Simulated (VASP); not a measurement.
A run of VASP 6.6.1 is set up as follows.

INCAR

```
PREC     = Accurate       # precision mode
ENCUT    = 520            # plane-wave cutoff, eV
EDIFF    = 1E-6           # SCF threshold, eV
ISMEAR   = 0              # smearing method
SIGMA    = 0.02           # smearing width, eV
LREAL    = F              # projectors in reciprocal space
LASPH    = T              # aspherical terms in the spheres
NELM     = 80             # most SCF steps
ALGO     = Normal         # electronic algorithm
ISIF     = 2              # what is computed and relaxed
LWAVE    = F              # write WAVECAR
LCHARG   = T              # write CHGCAR
GGA      = PE             # functional
LELF     = T              # ELF
LVHAR    = T            
ISYM     = 0            
NBANDS   = 11             # bands
```

KPOINTS

```
Automatic mesh
0
Gamma
  8 8 8
```

File POSCAR:

```
Si
1.0
    0.0002279350      2.7353680959      2.7352950900
    2.7354284698      0.0000851060      2.7354379189
    2.7353217626      2.7354042177      0.0001918132
Si
2
Direct
    0.7498156580      0.7505585455      0.7499274525
    0.4999186706      0.5005236294      0.5000075348
```

Potentials or basis: VASP PAW PBE potentials, release 64 (Si).

Launch:

```sh
$ cat potpaw_PBE.64/Si/POTCAR > POTCAR
$ mpirun -np 1 vasp_std > vasp.out
```

(1) Estimate the pressure.

(2) Estimate the band gap on the k mesh.

Answers

(1) -0.1 GPa.

(2) 0.65 eV (least direct gap 2.55 eV).

A run of the PBE single point behind this (2 atoms in its input) took 60 s of wall time on one MPI rank of Intel Xeon Platinum 8488C (Sapphire Rapids). The host was shared with other jobs.
